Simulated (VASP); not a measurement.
The system is Bi2Te5.

```
CELL_PARAMETERS angstrom
6.05100 0.00000 0.00000
-3.02550 5.24032 0.00000
0.00000 0.00000 8.19532
ATOMIC_POSITIONS crystal
Bi 0.00000 0.00000 0.50000
Bi 0.00000 0.00000 0.00000
Te 0.50000 0.00000 0.50000
Te 0.00000 0.50000 0.50000
Te 0.50000 0.50000 0.50000
Te 0.33333 0.66667 0.87790
Te 0.66667 0.33333 0.12210
```

The cell was generated, and may not be a known phase.

```yaml
Program: VASP 6.6.1
Task: relaxation of cell and atoms
Functional: PBE
Potentials_or_basis: VASP PAW PBE potentials, release 64 (Bi_d, Te)
Cutoff: 600 eV
k_mesh: 3 × 3 × 2
Occupations: gaussian, width 0.2 eV
Spin: no spin polarisation
```

At the start: pressure 3.1 GPa; volume 37.12 Å³/atom.

Where does the relaxation end?

Over 13 steps the energy falls by 264.8 meV/atom and the volume is 35.59 Å³/atom (-4.1 %); space group P-3m1 (No. 164, to 0.1 Å) before and after.

The path:
| step | energy change (eV) | largest force (eV/Å) | pressure (GPa) | volume (Å³) |
| --- | --- | --- | --- | --- |
| 1 | 0.0000 | 0.5234 | 3.12 | 259.87 |
| 2 | -0.8373 | 0.9086 | -3.45 | 286.66 |
| 3 | -0.8376 | 0.8902 | -3.14 | 284.72 |
| 4 | -1.6204 | 0.7367 | -2.62 | 265.83 |
| 5 | -1.7759 | 0.3800 | -1.67 | 256.96 |
| 6 | -1.7825 | 0.2484 | -1.34 | 254.68 |
| 7 | -1.8413 | 0.0167 | 0.62 | 243.55 |
| 8 | -1.8448 | 0.0586 | 0.22 | 245.55 |
| 9 | -1.8486 | 0.1011 | 0.10 | 246.60 |
| 10 | -1.8493 | 0.1395 | 0.01 | 247.56 |
| 11 | -1.8494 | 0.1295 | 0.02 | 247.30 |
| 12 | -1.8514 | 0.1030 | 0.00 | 247.93 |
| 13 | -1.8538 | 0.0516 | -0.05 | 249.11 |

Final structure:
```
CELL_PARAMETERS angstrom
6.47006 0.00000 0.00000
-3.23503 5.60324 0.00000
0.00000 0.00000 6.87140
ATOMIC_POSITIONS crystal
Bi 0.00000 0.00000 0.50000
Bi 0.00000 0.00000 0.00000
Te 0.50000 0.00000 0.50000
Te 0.00000 0.50000 0.50000
Te 0.50000 0.50000 0.50000
Te 0.33333 0.66667 0.85802
Te 0.66667 0.33333 0.14198
```

Caveat: the k points lie up to 0.46 Å⁻¹ apart in the final cell, too coarse for converged energies and pressures of a metal; a cell axis changed by over 15 % at a fixed basis, so the end point is rough; the relaxation stopped at a loose force limit of 0.08 eV/Å, so its end isn't a converged minimum.

Run time: the PBE cell relaxation behind this (7 atoms in its input) needed 18 min of wall time on one MPI rank of Intel Xeon Platinum 8259CL (Skylake/Cascade Lake). Launch command: `mpirun -np 1 vasp_std > vasp.out`. The host was shared with other jobs.
